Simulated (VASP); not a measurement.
# Tl (R-3m) in VASP: further runs

Runs on Tl. Level: PBE. Tasks: single point.

Program: VASP 6.6.1. These are calculated values, not measurements. Logs are shortened: lines on timing, memory, paths and dates and some standing lists are left out, and cuts for length are marked.

### Step 1. The cell of the first run

Symmetry: R-3m, No. 166, trigonal system. Conventional cell: a = 2.936 Å, b = 2.936 Å, c = 21.550 Å, α = 90.00°, β = 90.00°, γ = 120.00°. Tl (site symmetry -3m) has 12 Tl at 2.93 to 2.94 Å within 3.9 Å. Tl (site symmetry 3m) has 12 Tl at 2.93 to 2.94 Å within 3.9 Å.

### Step 2. Single point, PBE

Input file INCAR:

```
SYSTEM = Tl
PREC     = Accurate       ! precision mode
ENCUT    = 520            ! plane-wave cutoff, eV
EDIFF    = 1E-7           ! SCF threshold, eV
ISMEAR   = 0              ! smearing method
SIGMA    = 0.1            ! smearing width, eV
LREAL    = .False.        ! projectors in reciprocal space
LASPH    = .True.         ! aspherical terms in the spheres
NELM     = 60             ! most SCF steps
ALGO     = Fast           ! electronic algorithm
ISIF     = 2              ! what is computed and relaxed
LWAVE    = .False.        ! write WAVECAR
LCHARG   = .True.         ! write CHGCAR
GGA      = PE             ! functional
LELF     = .True.         ! ELF
LVHAR    = .True.       
NBANDS   = 26             ! bands
```

Input file KPOINTS:

```
Automatic mesh
0
Gamma
  6 6 6
  0 0 0
```

Input file POSCAR:

```
Tl
1.0
    1.4677845782      0.8474258213      7.1833202733
   -1.4677845782      0.8474258213      7.1833202733
    0.0000000000     -1.6948516427      7.1833202733
Tl
3
Direct
    0.0000000000      0.0000000000      0.0000000000
    0.7777073671      0.7777073671      0.7777073671
    0.2222926329      0.2222926329      0.2222926329
```

Potentials or basis: VASP PAW PBE potentials, release 64 (Tl_d).

The run is started by

```
$ cat potpaw_PBE.64/Tl_d/POTCAR > POTCAR
$ mpirun -np 1 vasp_std > vasp.out
```

OUTCAR:

```text
SYSTEM = Tl
   PREC = Accurate
   ENCUT = 520
   EDIFF = 1E-7
   ISMEAR = 0
   LREAL = .False.
   LASPH = .True.
   NELM = 60
   ISIF = 2
   GGA = PE

 ion  position               nearest neighbor table
   1  0.000  0.000  0.000-   2 2.93   2 2.93   3 2.93   3 2.93   2 2.93   3 2.93
   2  0.778  0.778  0.778-   1 2.93   1 2.93   1 2.93   3 2.94   3 2.94   3 2.94
   3  0.222  0.222  0.222-   1 2.93   1 2.93   1 2.93   2 2.94   2 2.94   2 2.94

  LATTYP: Found a trigonal (rhomboedric) cell.
 ALAT       =     7.3805563638
 COS(alpha) =     0.9209000090

  Lattice vectors:

 A1 = (   1.4677845782,   0.8474258213,   7.1833202733)
 A2 = (  -1.4677845782,   0.8474258213,   7.1833202733)
 A3 = (   0.0000000000,  -1.6948516427,   7.1833202733)

Analysis of symmetry for initial positions (statically):
=====================================================================
 Subroutine PRICEL returns:
 Original cell was already a primitive cell.

 Routine SETGRP: Setting up the symmetry group for a
 trigonal (rhombohedral) supercell.

 Subroutine GETGRP returns: Found 12 space group operations
 (whereof 12 operations were pure point group operations)
 out of a pool of 12 trial point group operations.

The static configuration has the point symmetry D_3d.

Analysis of symmetry for dynamics (positions and initial velocities):
=====================================================================
 Subroutine PRICEL returns:
 Original cell was already a primitive cell.

 Routine SETGRP: Setting up the symmetry group for a
 trigonal (rhombohedral) supercell.

 Subroutine GETGRP returns: Found 12 space group operations
 (whereof 12 operations were pure point group operations)
 out of a pool of 12 trial point group operations.

The dynamic configuration has the point symmetry D_3d.

 Subroutine INISYM returns: Found 12 space group operations
 (whereof 12 operations are pure point group operations),
 and found     1 'primitive' translations

----------------------------------------------------------------------------------------

                                     Primitive cell

  volume of cell :      53.6093

  direct lattice vectors                    reciprocal lattice vectors
     1.467784578  0.847425821  7.183320273     0.340649444  0.196674048  0.046403797
    -1.467784578  0.847425821  7.183320273    -0.340649444  0.196674048  0.046403797
     0.000000000 -1.694851643  7.183320273     0.000000000 -0.393348096  0.046403797

  length of vectors
     7.380556364  7.380556364  7.380556364     0.396075797  0.396075797  0.396075797

  position of ions in fractional coordinates (direct lattice)
     0.000000000  0.000000000  0.000000000
     0.777707367  0.777707367  0.777707367
     0.222292633  0.222292633  0.222292633

  ion indices of the primitive-cell ions
   primitive index   ion index
                 1           1
                 2           2
                 3           3

----------------------------------------------------------------------------------------

 KPOINTS: Automatic mesh

Automatic generation of k-mesh.
 Grid dimensions read from file:
 generate k-points for:    6    6    6

 Generating k-lattice:

  Cartesian coordinates                     Fractional coordinates (reciprocal lattice)
     0.056774907  0.032779008  0.007733966     0.166666667  0.000000000  0.000000000
    -0.056774907  0.032779008  0.007733966     0.000000000  0.166666667  0.000000000
     0.000000000 -0.065558016  0.007733966     0.000000000  0.000000000  0.166666667

  Length of vectors
     0.066012633  0.066012633  0.066012633

  Shift w.r.t. Gamma in fractional coordinates (k-lattice)
     0.000000000  0.000000000  0.000000000

 Subroutine IBZKPT returns following result:
 ===========================================

 Found     32 irreducible k-points:

 Following reciprocal coordinates:
            Coordinates               Weight
  0.000000  0.000000  0.000000      1.000000
  0.166667 -0.000000  0.000000      6.000000
  0.333333  0.000000 -0.000000      6.000000
  0.500000 -0.000000  0.000000      3.000000
  0.166667  0.166667  0.000000      6.000000
  0.333333  0.166667  0.000000     12.000000
[... 16 lines left out ...]
  0.500000  0.500000  0.166667      6.000000
 -0.333333  0.500000  0.166667     12.000000
 [... further k-points ...]
   k-points           NKPTS =     32   k-points in BZ     NKDIM =     32   number of bands    NBANDS=     26
   number of dos      NEDOS =    301   number of ions     NIONS =      3
   total plane-waves  NPLWV = 175616
   dimension x,y,z NGX =    56 NGY =   56 NGZ =   56
   dimension x,y,z NGXF=   112 NGYF=  112 NGZF=  112
   ions per type =               3
   NGX,Y,Z   is equivalent  to a cutoff of  12.61, 12.61, 12.61 a.u.
   NGXF,Y,Z  is equivalent  to a cutoff of  25.23, 25.23, 25.23 a.u.
 SYSTEM =  Tl
   PREC   = accura    normal or accurate (medium, high low for compatibility)
   ISTART =      0    job   : 0-new  1-cont  2-samecut
   ICHARG =      2    charge: 1-file 2-atom 10-const
   ISPIN  =      1    spin polarized calculation?
   LNONCOLLINEAR =      F non collinear calculations
   LSORBIT =      F    spin-orbit coupling
   LASPH  =      T    aspherical Exc in radial PAW
   ENCUT  =  520.0 eV  38.22 Ry    6.18 a.u.  13.72 13.72 13.72*2*pi/ulx,y,z
   NELM   =     60;   NELMIN=  2; NELMDL= -5     # of ELM steps
   EDIFF  = 0.1E-06   stopping-criterion for ELM
   LREAL  =      F    real-space projection
   EDIFFG = 0.1E-05   stopping-criterion for IOM
   NSW    =      0    number of steps for IOM
   IBRION =     -1    ionic relax: 0-MD 1-quasi-New 2-CG
   NFREE  =      0    steps in history (QN), initial steepest desc. (CG)
   ISIF   =      2    stress and relaxation
   ISYM   =      2    0-nonsym 1-usesym 2-fastsym
   POTIM  = 0.5000    time-step for ionic-motion
   TEBEG  =    0.0;   TEEND  =   0.0 temperature during run
   PSTRESS=    0.0 pullay stress
   NELECT =      39.0000    total number of electrons
   NUPDOWN=      -1.0000    fix difference up-down
   EMIN   =  10.00;   EMAX   =-10.00  energy-range for DOS
   EFERMI =   0.00;   METHOD = LEGACY
   ISMEAR =     0;   SIGMA  =   0.10  broadening in eV -4-tet -1-fermi 0-gaus
   EFERMI_NEDOS =   21; number of points for ismear=-14 and -15
   IALGO  =     68    algorithm
   IMIX   =      4    mixing-type and parameters
     AMIX     =   0.40;   BMIX     =  1.00
     AMIX_MAG =   1.60;   BMIX_MAG =  1.00
  volume/ion in A,a.u.               =      17.87       120.59
  Fermi-wavevector in a.u.,A,eV,Ry     =   1.472367  2.782371 29.495606  2.167866
  Thomas-Fermi vector in A             =   2.587391
   LORBIT       =      0    0 simple, 1 ext, 2 COOP (PROOUT), +10 PAW based schemes
   GGA     = PE    functional components
   LHFCALC =     F    Hartree Fock is set to
   AEXX    =    0.0000 exact exchange contribution
   IVDW    =     0    specifies the selected vdW correction
   LEPSILON=     F    determine dielectric tensor
   LRPA    =     F    only Hartree local field effects (RPA)
 non-spin polarized calculation
 RMM-DIIS sequential band-by-band and
 Gauss-broadening in eV      SIGMA  =   0.10
  energy-cutoff  :      520.00
  volume of cell :       53.61
 maximum number of plane-waves:      1479
   NGX = 27   NGY = 27   NGZ = 27

 number of electron      39.0000000 magnetization

 Free energy of the ion-electron system (eV)
  ---------------------------------------------------
  ext. energy  EPLUGINS =         0.00000000
  ---------------------------------------------------
  free energy    TOTEN  =        -1.90801425 eV

  energy without entropy =       -1.90435601  energy(sigma->0) =       -1.90618513

 E-fermi :  13.3914     XC(G=0): -12.7666

 val. band max:       13.3433371162   @ k =  -0.3333   0.3333   0.0000
 cond. band min:      13.4229145235   @ k =   0.1667   0.1667   0.0000
 fundamental gap:      0.0795774073
 Fermi energy:        13.3913794015

 k-point     1 :       0.0000    0.0000    0.0000
  band No.  band energies     occupation
      1      -1.2458      2.00000
      2      -0.7550      2.00000
      3      -0.7460      2.00000
      4       0.1367      2.00000
      5       0.1501      2.00000
      6       0.1501      2.00000
[... 18 lines left out ...]
     25      25.2590      0.00000
     26      25.6342      0.00000

 k-point     2 :       0.1667   -0.0000    0.0000
  band No.  band energies     occupation
      1      -0.6068      2.00000
      2      -0.4491      2.00000
      3      -0.4425      2.00000
      4       0.0196      2.00000
      5       0.0943      2.00000
      6       0.2830      2.00000
[... 18 lines left out ...]
     25      24.0929      0.00000
     26      24.1688      0.00000

 k-point     3 :       0.3333    0.0000   -0.0000
  band No.  band energies     occupation
      1      -0.7279      2.00000
      2      -0.6352      2.00000
      3      -0.5492      2.00000
      4      -0.3102      2.00000
      5      -0.1765      2.00000
      6       0.2613      2.00000
[... 18 lines left out ...]
     25      20.7008      0.00000
     26      22.9134      0.00000

 k-point     4 :       0.5000   -0.0000    0.0000
  band No.  band energies     occupation
      1      -0.9427      2.00000
      2      -0.7836      2.00000
      3      -0.7775      2.00000
      4      -0.4869      2.00000
      5      -0.4748      2.00000
      6       0.1498      2.00000
[... 18 lines left out ...]
     25      19.3243      0.00000
     26      20.8123      0.00000

 k-point     5 :       0.1667    0.1667    0.0000
  band No.  band energies     occupation
      1      -0.5631      2.00000
      2      -0.5495      2.00000
      3      -0.3075      2.00000
      4       0.0448      2.00000
      5       0.0756      2.00000
      6       0.1778      2.00000
[... 18 lines left out ...]
     25      24.4356      0.00000
     26      24.4911      0.00000

 k-point     6 :       0.3333    0.1667    0.0000
  band No.  band energies     occupation
      1      -0.3882      2.00000
      2      -0.3539      2.00000
      3      -0.2465      2.00000
      4      -0.0210      2.00000
      5       0.0519      2.00000
      6       0.1298      2.00000
[... 427 lines left out ...]
 k-point    21 :      -0.3333    0.3333    0.1667
  band No.  band energies     occupation
      1      -0.6439      2.00000
      2      -0.5767      2.00000
      3      -0.4834      2.00000
      4      -0.2264      2.00000
      5      -0.1455      2.00000
      6       0.0669      2.00000
[... 18 lines left out ...]
     25      20.2220      0.00000
     26      21.7295      0.00000

 k-point    22 :      -0.1667    0.3333    0.1667
  band No.  band energies     occupation
      1      -0.6630      2.00000
      2      -0.5704      2.00000
      3      -0.4942      2.00000
      4      -0.1855      2.00000
      5       0.0597      2.00000
      6       0.0926      2.00000
[... 18 lines left out ...]
     25      19.4921      0.00000
     26      19.8398      0.00000

 k-point    23 :       0.5000    0.5000    0.1667
  band No.  band energies     occupation
      1      -0.7954      2.00000
      2      -0.6931      2.00000
      3      -0.4764      2.00000
      4      -0.3062      2.00000
      5      -0.0392      2.00000
      6       0.1604      2.00000
[... 18 lines left out ...]
     25      22.2467      0.00000
     26      23.1988      0.00000

 k-point    24 :      -0.3333    0.5000    0.1667
  band No.  band energies     occupation
      1      -0.6561      2.00000
      2      -0.6003      2.00000
      3      -0.4694      2.00000
      4      -0.2125      2.00000
      5      -0.0769      2.00000
      6       0.1468      2.00000
[... 18 lines left out ...]
     25      19.1028      0.00000
     26      20.9539      0.00000

 [... further k-points ...]

------------------------ aborting loop because EDIFF is reached ----------------------------------------

  FORCE on cell =-STRESS in cart. coord.  units (eV):
  Direction    XX          YY          ZZ          XY          YZ          ZX
  --------------------------------------------------------------------------------------
  -------------------------------------------------------------------------------------
  Total       23.3460941     23.3460941     22.8598280      0.0000000     -0.0000000     -0.0000000
  in kB      697.7250565    697.7250565    683.1924328      0.0000000     -0.0000000     -0.0000000
  external PRESSURE =     692.8808486 kB  Pullay stress =       0.0000000 kB

 VOLUME and BASIS-vectors are now :
 -----------------------------------------------------------------------------
  energy-cutoff  :      520.00
  volume of cell :       53.61
      direct lattice vectors                 reciprocal lattice vectors
     1.467784578  0.847425821  7.183320273     0.340649444  0.196674048  0.046403797
    -1.467784578  0.847425821  7.183320273    -0.340649444  0.196674048  0.046403797
     0.000000000 -1.694851643  7.183320273     0.000000000 -0.393348096  0.046403797

 POSITION                                       TOTAL-FORCE (eV/Angst)
 -----------------------------------------------------------------------------------
      0.00000      0.00000      0.00000         0.000000     -0.000000      0.000000
      0.00000     -0.00000     16.75956         0.000000     -0.000000      0.084204
      0.00000     -0.00000      4.79040         0.000000      0.000000     -0.084204
 -----------------------------------------------------------------------------------
    total drift:                               -0.000000      0.000000      0.000000

  FREE ENERGIE OF THE ION-ELECTRON SYSTEM (eV)
  ---------------------------------------------------
  free  energy   TOTEN  =        -1.9080142512 eV

  energy  without entropy=       -1.9043560112  energy(sigma->0) =       -1.90618513
```

Wall time 2.7 min (1 thread of AMD EPYC 9R45 (Zen 5), shared host); peak memory 0.38 GiB.

What came out:

```
Free energy            : -1.9080 eV
Pressure               : 69.3 GPa
Largest force          : 0.084 eV/Å
Band gap on the k mesh : zero (an odd number of electrons rules out a gap without spin polarisation)
```

Forces in eV/Å, atoms in the order of the input:
```
Tl   0.000  0.000  0.000
Tl   0.000  0.000  0.084
Tl   0.000  0.000 -0.084
```

Stress tensor (GPa, compression positive):
```
69.77  0.00  0.00
 0.00 69.77  0.00
 0.00  0.00 68.32
```

Caveat: the k points lie up to 0.41 Å⁻¹ apart, too coarse for converged energies and pressures of a metal; spin-orbit coupling is left out, which moves the levels of the heavy elements.

### Step 3. Single point, PBE

This run uses another cell than the first one, of 31.49 Å³/atom.

Input file INCAR:

```
SYSTEM = Tl
PREC = Accurate
ENCUT = 520
EDIFF = 1E-6
ISMEAR = 0
SIGMA = 0.1
LREAL = .False.
LASPH = .True.
NELM = 60
ALGO = Fast
ISIF = 2
LWAVE = .False.
LCHARG = .False.
GGA = PE
NBANDS = 26
```

Input file KPOINTS:

```
regular mesh
0
Gamma
  12 12 12
  0 0 0
```

Input file POSCAR:

```
Tl
1.0
    1.8081626559      1.0439431961      8.3404436540
   -1.8081626559      1.0439431961      8.3404436540
    0.0000000000     -2.0878863922      8.3404436540
Tl
3
Direct
    0.0000000000      0.0000000000      0.0000000000
    0.7790430471      0.7790430471      0.7790430471
    0.2209569529      0.2209569529      0.2209569529
```

Potentials or basis: VASP PAW PBE potentials, release 64 (Tl_d).

The run is started by

```
$ cat potpaw_PBE.64/Tl_d/POTCAR > POTCAR
$ mpirun -np 1 vasp_std > vasp.out
```

It took 16 min on 1 thread of AMD EPYC 9R45 (Zen 5), shared host; peak memory 0.76 GiB.

Results (log left out):

```yaml
Free_energy: -6.6480 eV
Pressure: -0.1 GPa
Band_gap_on_the_k_mesh: zero (an odd number of electrons rules out a gap without spin polarisation)
```

Stress tensor (GPa, compression positive):
```
-0.13  0.00  0.00
 0.00 -0.13  0.00
 0.00  0.00 -0.03
```

Levels at points of the mesh, in eV from the Fermi level:
| k point | band 16 | band 17 | band 18 | band 19 | band 20 | band 21 | band 22 | band 23 |
| --- | --- | --- | --- | --- | --- | --- | --- | --- |
| (0.00, 0.00, 0.00) | -9.48 | -7.11 | -6.96 | 0.94 | 1.02 | 7.29 | 7.29 | 7.39 |
| (0.50, 0.00, 0.00) | -5.82 | -4.93 | -4.50 | -2.18 | -0.99 | -0.67 | 3.37 | 4.03 |
| (0.50, 0.50, 0.00) | -5.59 | -5.30 | -4.44 | -2.32 | -0.85 | -0.03 | 2.24 | 3.35 |
| (0.50, 0.50, 0.50) | -8.94 | -8.81 | -4.85 | -2.38 | 6.13 | 6.35 | 6.88 | 6.88 |

Caveat: spin-orbit coupling is left out, which moves the levels of the heavy elements.

The gap in the log of VASP goes by the Fermi energy; the results here count the filled bands.